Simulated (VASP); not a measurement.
Runs of VASP 6.6.1 on CeO2 (fluorite type). The structure is that of space group Fm-3m (No. 225), or close to it. The cells are those of the table. 

```tsv
cell	gap on the mesh (eV)	pressure (GPa)
a = 3.799 Å, angles 60.0°, 3 atoms	2.29	(c)
a = 3.915 Å, angles 60.0°, 3 atoms	1.99	-9.4
a = 3.838 Å, angles 60.0°, 3 atoms	2.19	(a)
a = 3.877 Å, angles 60.0°, 3 atoms	2.09	(b)
a = 3.758 Å, angles 60.0°, 3 atoms	2.39	14.9
```

Alike in all rows: task single point; level r2SCAN; potentials or basis VASP PAW PBE potentials, release 64 (Ce, O); no spin polarisation; k mesh 11 × 11 × 11; cutoff (eV) 520; smearing fermi-dirac 0.1 eV.

Problem. Fill in the values left out.

Solution. (a) 0.8; (b) -4.7; (c) 7.3.

Caveats: the PAW data sets were made with another functional, which shifts forces and pressure a little; spin-orbit coupling is left out, which moves the levels of the heavy elements; an odd mesh through Γ misses points on the zone boundary, where band edges can lie; the cell stands under pressure (at least some runs); the cell stands under tension (at least some runs).

A k mesh can miss the band edges, and the runs leave out spin-orbit coupling on Ce.

Timing: 5 timed runs behind this (r2SCAN single point; inputs of 3 atoms) took 1.7 to 2.1 min of wall time each (median 2 min), on one MPI rank of Intel Xeon 6975P-C (Granite Rapids). Launch command: `mpirun -np 1 vasp_std > vasp.out`. The hosts were shared with other jobs, which can slow a run.
